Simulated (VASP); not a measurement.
Here is a VASP 6.6.1 calculation.

INCAR

```
SYSTEM = SiGeH
  PREC = Accurate
  ENCUT = 410
  EDIFF = 1E-6
  ISMEAR = 0
  SIGMA = 0.1
  LREAL = .FALSE.
  LASPH = .TRUE.
  NELM = 200
  ALGO = Normal
  ISIF = 2
  LWAVE = .FALSE.
  LCHARG = .FALSE.
  ISPIN = 2
  MAGMOM = 0 0 1
  LORBIT = 11
  LDIPOL = .TRUE.
  IDIPOL = 3
  DIPOL = 0.5 0.5 0.295
  GGA = PE
  IVDW = 12
  NBANDS = 20
  GGA_COMPAT = .FALSE.
  NELMDL = -8
```

Contents of KPOINTS:

```
Automatic mesh
0
G
  9 9 1
  0 0 0
```

File POSCAR:

```
SiGeH
1.0
    3.9206508983      0.0000000000      0.0000000000
   -1.9603254491      3.3953832773      0.0000000000
    0.0000000000      0.0000000000     16.0880098198
Si Ge H
1 1 1
Direct
    0.3333333333      0.6666666667      0.2851819381
    0.6666666667      0.3333333333      0.2486323694
    0.3333333333      1.0000000000      0.3499671064
```

Potentials or basis: VASP PAW PBE potentials, release 64 (Si, Ge_d, H).

Run with:

```console
$ cat potpaw_PBE.64/Si/POTCAR potpaw_PBE.64/Ge_d/POTCAR potpaw_PBE.64/H/POTCAR > POTCAR
$ mpirun -np 1 vasp_std > vasp.out
```

Task: Predict the dispersion energy per atom.

Result: -0.117 eV.

Task: Predict the net moment.

Result: 0.00 μB per cell.

Task: Estimate the largest force.

Result: 1.137 eV/Å.

Forces on the atoms (eV/Å):
```
Si  -0.675  0.096  0.910
Ge   0.045  0.544 -0.915
H    0.629 -0.641  0.005
```

The PBE+D3(BJ) single point behind this (3 atoms in its input) took 8.7 min on one MPI rank of Intel Xeon 6975P-C. The host was shared with other jobs.
